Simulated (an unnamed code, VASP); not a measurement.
One calculation of SiW30, two programs

```
W Si
1.0
     0.00000    6.36841    6.36841
     6.36841    0.00000    6.36841
     6.36841    6.36841    0.00000
W Si
30 1
Direct
  0.00073 0.00047 0.00183
  0.12170 0.12163 0.12288
  0.24701 0.24706 0.24824
  0.99920 0.99916 0.50239
  0.12342 0.12345 0.63025
  0.25325 0.25369 0.74690
  0.37840 0.37814 0.86484
  0.99912 0.50128 0.00032
  0.12342 0.62903 0.12465
  0.25344 0.74567 0.25486
  0.37839 0.86358 0.37950
  0.00349 0.50028 0.50148
  0.13213 0.62506 0.62621
  0.25501 0.74850 0.74968
  0.36917 0.87653 0.87791
  0.50106 0.99923 0.00047
  0.62902 0.12347 0.12466
  0.74570 0.25353 0.25450
  0.86370 0.37813 0.37948
  0.50036 0.00304 0.50159
  0.62487 0.13237 0.62614
  0.74863 0.25474 0.74987
  0.87677 0.36900 0.87786
  0.50030 0.50031 0.00451
  0.62490 0.62503 0.13346
  0.74852 0.74861 0.25610
  0.87679 0.87653 0.37030
  0.62286 0.62237 0.62385
  0.75106 0.75109 0.75229
  0.87764 0.87783 0.87895
  0.36340 0.36220 0.36409
```

Alike in both runs: functional PBE; k mesh 1 × 1 × 1; occupations methfessel-paxton of order 1, width 0.1 eV; no spin polarisation.

The unnamed code relaxed the structure, and its values are those at the end. VASP's run is a single point on that final structure, the one shown.

|  | VASP | unnamed code |
| --- | --- | --- |
| version | VASP 6.6.1 | unnamed code |
| potentials or method | VASP PAW PBE potentials, release 64 (W_sv, Si), cutoff 400 eV | plane-wave PAW DFT |
| valence electrons in the cell | 424 | 424 |

|  | VASP | unnamed code | unnamed code less VASP |
| --- | --- | --- | --- |
| rms of the force components (eV/Å) | 0.006 | 0.003 | -0.0034 |

The functional is the same, so the differences come from potentials, cutoffs and numerics.

Neither program's run includes spin-orbit coupling.

Run times:

- unnamed code: 11 s of wall time on 8 threads of an Arm Neoverse V1, started by `dft run input.yaml --threads 8 --pin off --max-ram 19783MiB --backend cpu --events-out ev --progress --plain --runs-dir out`.

Each time is that of a single run on a host shared with other jobs, which can slow it. The unnamed code's time covers its whole relaxation, of 7 steps. The unnamed code was a development build.
